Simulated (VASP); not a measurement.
TaAs, 4 atoms in the cell. Symmetry: I4_1md, No. 109, tetragonal system. The conventional cell has a = 3.463 Å, b = 3.463 Å, c = 11.735 Å, α = 90.00°, β = 90.00°, γ = 90.00°. Ta (site symmetry 2mm) has 6 As at 2.62 to 2.63 Å and 8 Ta at 3.41 to 3.46 Å within 3.5 Å. As (site symmetry 2mm) has 6 Ta at 2.62 to 2.63 Å and 8 As at 3.41 to 3.46 Å within 3.5 Å. 

* Program: VASP 6.6.1
* Task: single point
* Functional: LDA
* Potentials or basis: VASP PAW LDA potentials, release 64 (Ta_pv, As)
* Cutoff: 520 eV
* k mesh: 18 × 18 × 18
* Occupations: gaussian, width 0.1 eV
* Spin: no spin polarisation
* Dipole correction: no
* k mesh for the DOS: 27 × 27 × 27
* Occupations for the DOS: tetrahedron
* Further INCAR settings: ALGO = Normal; EDIFF = 1e-06

Potentials or basis: VASP PAW LDA potentials, release 64 (Ta_pv, As).

Command:

```console
$ cat potpaw_LDA.64/Ta_pv/POTCAR potpaw_LDA.64/As/POTCAR > POTCAR
$ cp INCAR.step1 INCAR
$ cp KPOINTS.step1 KPOINTS
$ mpirun -np 1 vasp_std > vasp.out
$ cp INCAR.step2 INCAR
$ cp KPOINTS.step2 KPOINTS
$ mpirun -np 1 vasp_std > vasp.out
```

Hardware: 1 thread of AMD EPYC 9R45 96-Core Processor (Zen 5), with other jobs on the host.

Question: How long does it take, and how much memory?

Answer: It took 37 min on 1 thread of AMD EPYC 9R45 96-Core Processor (Zen 5), with other jobs on the host, peak memory 1.9 GiB. Counts: k points 1470.
